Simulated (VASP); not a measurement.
# Al3Cu (P1) in VASP: a series of runs

Al3Cu is run at these levels: PBEsol; tasks: single point.

Program: VASP 6.6.1. These are calculated values, not measurements. Logs are shortened: lines on timing, memory, paths and dates and some standing lists are left out, and cuts for length are marked.

## 1. The cell of the first run

The typed cell holds 4 atoms: a = 3.869 Å, b = 3.927 Å, c = 3.934 Å, α = 91.31°, β = 90.25°, γ = 90.65°.

## 2. Single point, PBEsol

Input file INCAR:

```
SYSTEM = Al3Cu
PREC = Accurate ; ENCUT = 520
EDIFF = 1E-7 ; ISMEAR = 0
SIGMA = 0.1 ; LREAL = .False.
LASPH = .True. ; NELM = 60
ALGO = Normal ; ISIF = 2
LWAVE = .False. ; LCHARG = .False.
GGA = PS ; NBANDS = 18
```

Input file KPOINTS:

```
Automatic mesh
0
Gamma
  1 1 1
  0 0 0
```

Input file POSCAR:

```
Al3Cu
1.0
    3.8687943887     -0.0221393567     -0.0087373263
   -0.0221393567      3.9265649210     -0.0449389254
   -0.0087373263     -0.0449389254      3.9340516021
Al Cu
3 1
Direct
    0.0125637624      0.5008512595      0.4883486808
    0.4677572800      0.0317699440      0.5258916122
    0.5151490406      0.5124241363     -0.0170429540
    0.0135910931     -0.0192305510      0.0022093981
```

Potentials or basis: VASP PAW PBE potentials, release 64 (Al, Cu).

Run with:

```sh
$ cat potpaw_PBE.64/Al/POTCAR potpaw_PBE.64/Cu/POTCAR > POTCAR
$ mpirun -np 1 vasp_gam > vasp.out
```

OUTCAR:

```text
SYSTEM = Al3Cu
   PREC = Accurate
   ENCUT = 520
   EDIFF = 1E-7
   ISMEAR = 0
   LREAL = .False.
   LASPH = .True.
   NELM = 60
   ISIF = 2
   GGA = PS

 ion  position               nearest neighbor table
   1  0.013  0.501  0.488-   2 2.57   2 2.71   4 2.72   4 2.73   3 2.74   3 2.74   3 2.76   4 2.77
                             3 2.79   2 2.79   4 2.91   2 2.98
   2  0.468  0.032  0.526-   1 2.57   3 2.58   4 2.58   4 2.70   1 2.71   3 2.76   1 2.79   4 2.83
                             3 2.89   3 2.93   4 2.96   1 2.98
   3  0.515  0.512  0.983-   2 2.58   4 2.65   4 2.69   1 2.74   1 2.74   2 2.76   1 2.76   1 2.79
                             4 2.84   4 2.86   2 2.89   2 2.93
   4  0.014  0.981  0.002-   2 2.58   3 2.65   3 2.69   2 2.70   1 2.72   1 2.73   1 2.77   2 2.83
                             3 2.84   3 2.86   1 2.91   2 2.96

  LATTYP: Found a triclinic cell.
 ALAT       =     3.9343179658
 B/A-ratio  =     1.4289305037
 C/A-ratio  =     2.9717489617
 COS(alpha) =     0.0001804621
 COS(beta)  =     0.6591144148
 COS(gamma) =     0.7157862474

  Lattice vectors:

 A1 = (   0.0087373263,   0.0449389254,  -3.9340516021)
 A2 = (  -0.0134020304,   3.9715038464,  -3.9789905275)
 A3 = (   3.9305477547,  -7.7853913479,  -7.7869626797)

Analysis of symmetry for initial positions (statically):
=====================================================================
 Subroutine PRICEL returns:
 Original cell was already a primitive cell.

 Routine SETGRP: Setting up the symmetry group for a
 triclinic supercell.

 Subroutine GETGRP returns: Found  1 space group operations
 (whereof  1 operations were pure point group operations)
 out of a pool of  2 trial point group operations.

The static configuration has the point symmetry C_1 .

Analysis of symmetry for dynamics (positions and initial velocities):
=====================================================================
 Subroutine PRICEL returns:
 Original cell was already a primitive cell.

 Routine SETGRP: Setting up the symmetry group for a
 triclinic supercell.

 Subroutine GETGRP returns: Found  1 space group operations
 (whereof  1 operations were pure point group operations)
 out of a pool of  2 trial point group operations.

The dynamic configuration has the point symmetry C_1 .

 Subroutine INISYM returns: Found  1 space group operations
 (whereof  1 operations are pure point group operations),
 and found     1 'primitive' translations

----------------------------------------------------------------------------------------

                                     Primitive cell

  volume of cell :      59.7524

  direct lattice vectors                    reciprocal lattice vectors
     3.868794389 -0.022139357 -0.008737326     0.258488169  0.001464209  0.000590815
    -0.022139357  3.926564921 -0.044938925     0.001464209  0.254717123  0.002912902
    -0.008737326 -0.044938925  3.934051602     0.000590815  0.002912902  0.254225457

  length of vectors
     3.868867601  3.926884482  3.934317966     0.258492991  0.254737986  0.254242830

  position of ions in fractional coordinates (direct lattice)
     0.012563762  0.500851260  0.488348681
     0.467757280  0.031769944  0.525891612
     0.515149041  0.512424136  0.982957046
     0.013591093  0.980769449  0.002209398

  ion indices of the primitive-cell ions
   primitive index   ion index
                 1           1
                 2           2
                 3           3
                 4           4

----------------------------------------------------------------------------------------

 KPOINTS: Automatic mesh

Automatic generation of k-mesh.
 Grid dimensions read from file:
 generate k-points for:    1    1    1

 Generating k-lattice:

  Cartesian coordinates                     Fractional coordinates (reciprocal lattice)
     0.258488169  0.001464209  0.000590815     1.000000000  0.000000000 -0.000000000
     0.001464209  0.254717123  0.002912902     0.000000000  1.000000000  0.000000000
     0.000590815  0.002912902  0.254225457    -0.000000000  0.000000000  1.000000000

  Length of vectors
     0.258492991  0.254737986  0.254242830

  Shift w.r.t. Gamma in fractional coordinates (k-lattice)
     0.000000000  0.000000000  0.000000000

 Subroutine IBZKPT returns following result:
 ===========================================

 Found      1 irreducible k-points:

 Following reciprocal coordinates:
            Coordinates               Weight
  0.000000  0.000000  0.000000      1.000000
   k-points           NKPTS =      1   k-points in BZ     NKDIM =      1   number of bands    NBANDS=     18
   number of dos      NEDOS =    301   number of ions     NIONS =      4
   total plane-waves  NPLWV =  27000
   dimension x,y,z NGX =    30 NGY =   30 NGZ =   30
   dimension x,y,z NGXF=    60 NGYF=   60 NGZF=   60
   ions per type =               3   1
   NGX,Y,Z   is equivalent  to a cutoff of  12.89, 12.70, 12.68 a.u.
   NGXF,Y,Z  is equivalent  to a cutoff of  25.78, 25.40, 25.35 a.u.
 SYSTEM =  Al3Cu
   PREC   = accura    normal or accurate (medium, high low for compatibility)
   ISTART =      0    job   : 0-new  1-cont  2-samecut
   ICHARG =      2    charge: 1-file 2-atom 10-const
   ISPIN  =      1    spin polarized calculation?
   LNONCOLLINEAR =      F non collinear calculations
   LSORBIT =      F    spin-orbit coupling
   LASPH  =      T    aspherical Exc in radial PAW
   ENCUT  =  520.0 eV  38.22 Ry    6.18 a.u.   7.19  7.30  7.32*2*pi/ulx,y,z
   NELM   =     60;   NELMIN=  2; NELMDL= -5     # of ELM steps
   EDIFF  = 0.1E-06   stopping-criterion for ELM
   LREAL  =      F    real-space projection
   EDIFFG = 0.1E-05   stopping-criterion for IOM
   NSW    =      0    number of steps for IOM
   IBRION =     -1    ionic relax: 0-MD 1-quasi-New 2-CG
   NFREE  =      0    steps in history (QN), initial steepest desc. (CG)
   ISIF   =      2    stress and relaxation
   ISYM   =      2    0-nonsym 1-usesym 2-fastsym
   POTIM  = 0.5000    time-step for ionic-motion
   TEBEG  =    0.0;   TEEND  =   0.0 temperature during run
   PSTRESS=    0.0 pullay stress
   NELECT =      20.0000    total number of electrons
   NUPDOWN=      -1.0000    fix difference up-down
   EMIN   =  10.00;   EMAX   =-10.00  energy-range for DOS
   EFERMI =   0.00;   METHOD = LEGACY
   ISMEAR =     0;   SIGMA  =   0.10  broadening in eV -4-tet -1-fermi 0-gaus
   EFERMI_NEDOS =   21; number of points for ismear=-14 and -15
   IALGO  =     38    algorithm
   IMIX   =      4    mixing-type and parameters
     AMIX     =   0.40;   BMIX     =  1.00
     AMIX_MAG =   1.60;   BMIX_MAG =  1.00
  volume/ion in A,a.u.               =      14.94       100.81
  Fermi-wavevector in a.u.,A,eV,Ry     =   1.136666  2.147988 17.578871  1.292011
  Thomas-Fermi vector in A             =   2.273372
   LORBIT       =      0    0 simple, 1 ext, 2 COOP (PROOUT), +10 PAW based schemes
   GGA     = PS    functional components
   LHFCALC =     F    Hartree Fock is set to
   AEXX    =    0.0000 exact exchange contribution
   IVDW    =     0    specifies the selected vdW correction
   LEPSILON=     F    determine dielectric tensor
   LRPA    =     F    only Hartree local field effects (RPA)
 non-spin polarized calculation
 Gauss-broadening in eV      SIGMA  =   0.10
  energy-cutoff  :      520.00
  volume of cell :       59.75
 maximum number of plane-waves:       807
 NGX is ok and might be reduce to    30
   NGX = 15   NGY = 15   NGZ = 15

 number of electron      20.0000004 magnetization

 Free energy of the ion-electron system (eV)
  ---------------------------------------------------
  ext. energy  EPLUGINS =         0.00000000
  ---------------------------------------------------
  free energy    TOTEN  =        -9.56079374 eV

  energy without entropy =       -9.51302942  energy(sigma->0) =       -9.53691158

 E-fermi :   8.0471     XC(G=0): -10.8750

 val. band max:        7.9543352276   @ k =   0.0000   0.0000   0.0000
 cond. band min:       8.1397723922   @ k =   0.0000   0.0000   0.0000
 fundamental gap:      0.1854371647
 Fermi energy:         8.0470538088

 k-point     1 :       0.0000    0.0000    0.0000
  band No.  band energies     occupation
      1      -2.8884      2.00000
      2       2.8273      2.00000
      3       2.9281      2.00000
      4       3.4312      2.00000
      5       3.4792      2.00000
      6       3.4898      2.00000
      7       5.7660      2.00000
      8       5.8839      2.00000
      9       6.1126      2.00000
     10       7.9543      1.81022
     11       8.1398      0.18978
     12       8.4516      0.00000
     13      14.1765      0.00000
     14      14.6495      0.00000
     15      14.6757      0.00000
     16      15.0252      0.00000
     17      15.3107      0.00000
     18      15.4626      0.00000

------------------------ aborting loop because EDIFF is reached ----------------------------------------

  FORCE on cell =-STRESS in cart. coord.  units (eV):
  Direction    XX          YY          ZZ          XY          YZ          ZX
  --------------------------------------------------------------------------------------
  -------------------------------------------------------------------------------------
  Total       -7.6638102      2.3907655      2.7371411      0.2260295      1.7280356      0.1068836
  in kB     -205.4943759     64.1050396     73.3926195      6.0606654     46.3348642      2.8659335
  external PRESSURE =     -22.6655723 kB  Pullay stress =       0.0000000 kB

 VOLUME and BASIS-vectors are now :
 -----------------------------------------------------------------------------
  energy-cutoff  :      520.00
  volume of cell :       59.75
      direct lattice vectors                 reciprocal lattice vectors
     3.868794389 -0.022139357 -0.008737326     0.258488169  0.001464209  0.000590815
    -0.022139357  3.926564921 -0.044938925     0.001464209  0.254717123  0.002912902
    -0.008737326 -0.044938925  3.934051602     0.000590815  0.002912902  0.254225457

 POSITION                                       TOTAL-FORCE (eV/Angst)
 -----------------------------------------------------------------------------------
      0.03325      1.94440      1.89857        -0.440531      0.126783     -0.010651
      1.80436      0.09076      2.06337         0.959855     -0.547060     -0.463595
      1.97307      1.95649      3.83947        -0.108511     -0.076598      0.318893
      0.03085      3.85065     -0.03550        -0.410814      0.496876      0.155352
 -----------------------------------------------------------------------------------
    total drift:                               -0.000238      0.000217     -0.000716

  FREE ENERGIE OF THE ION-ELECTRON SYSTEM (eV)
  ---------------------------------------------------
  free  energy   TOTEN  =        -9.5607937389 eV

  energy  without entropy=       -9.5130294166  energy(sigma->0) =       -9.53691158
```

Run time: 7.9 s. Hardware: 1 thread of Intel Xeon 8259CL, shared host; peak memory 0.16 GiB.

What came out:

- Free energy: -9.5608 eV
- Pressure: -2.3 GPa
- Largest force: 1.198 eV/Å

Forces in eV/Å, atoms in the order of the input:
```
Al  -0.441  0.127 -0.011
Al   0.960 -0.547 -0.464
Al  -0.109 -0.077  0.319
Cu  -0.411  0.497  0.155
```

Stress tensor (GPa, compression positive):
```
-20.55   0.61   0.29
  0.61   6.41   4.63
  0.29   4.63   7.34
```

Levels at points of the mesh, in eV from the Fermi level:
```csv
k point,band 8,band 9,band 10,band 11,band 12,band 13
"(0.00, 0.00, 0.00)",-2.16,-1.93,-0.09,0.09,0.40,6.13
```

Caveat: the k points lie up to 1.62 Å⁻¹ apart; the PAW data sets were made with another functional, which shifts forces and pressure a little.

[end of part 1 of 2]
